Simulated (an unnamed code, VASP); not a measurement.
One calculation of CdSe, two programs

```
CELL_PARAMETERS angstrom
4.30214 0.00000 0.00000
-2.15107 3.72576 0.00000
0.00000 0.00000 7.02146
ATOMIC_POSITIONS crystal
Cd 0.33333 0.66667 0.96285
Cd 0.66667 0.33333 0.46285
Se 0.33333 0.66667 0.41315
Se 0.66667 0.33333 0.91315
```

Change from the starting cell: polar distortion scaled by 0.40.

Alike in both runs: task single point; functional LDA; k mesh 9 × 9 × 6; no spin polarisation.

|  | VASP | unnamed code |
| --- | --- | --- |
| version | VASP 6.6.1 | unnamed code |
| potentials or method | VASP PAW LDA potentials, release 64 (Cd, Se), cutoff 520 eV | scalar-relativistic, plane waves, PAW |
| occupations | gaussian, width 0.01 eV | fixed |
| valence electrons in the cell | 36 | 72 |

```csv
,VASP,unnamed code,unnamed code less VASP
gap on the k mesh at the Fermi level (eV),0.72,0.69,-0.033
least direct gap on the mesh (eV),0.72,0.69,-0.033
pressure (GPa),1.2,0.6,-0.52
"traceless stress, the component that is largest in VASP (GPa)",-4.87,-4.47,+0.405
rms of the force components (eV/Å),0.376,0.362,-0.0141
```

LDA's correlation is that of Perdew and Zunger in VASP and of Perdew and Wang (1992) in the unnamed code. Atom by atom the forces differ by 0.014 eV/Å (rms over components). VASP's potentials hold 36 valence electrons a cell and the unnamed code's 72, so a difference there can come from the potentials and not from the codes.

Cost of the runs:

- unnamed code: 9.9 s of wall time on 4 threads of an Intel Xeon 6975P-C (Granite Rapids), started by `dft run input.yaml --threads 4 --pin off --max-ram 10240MiB --backend cpu --events-out ev --progress --plain --runs-dir out`.

Each run was timed once on a shared host, so it is rough. A time includes anything else that the run computed. The unnamed code was a development build.
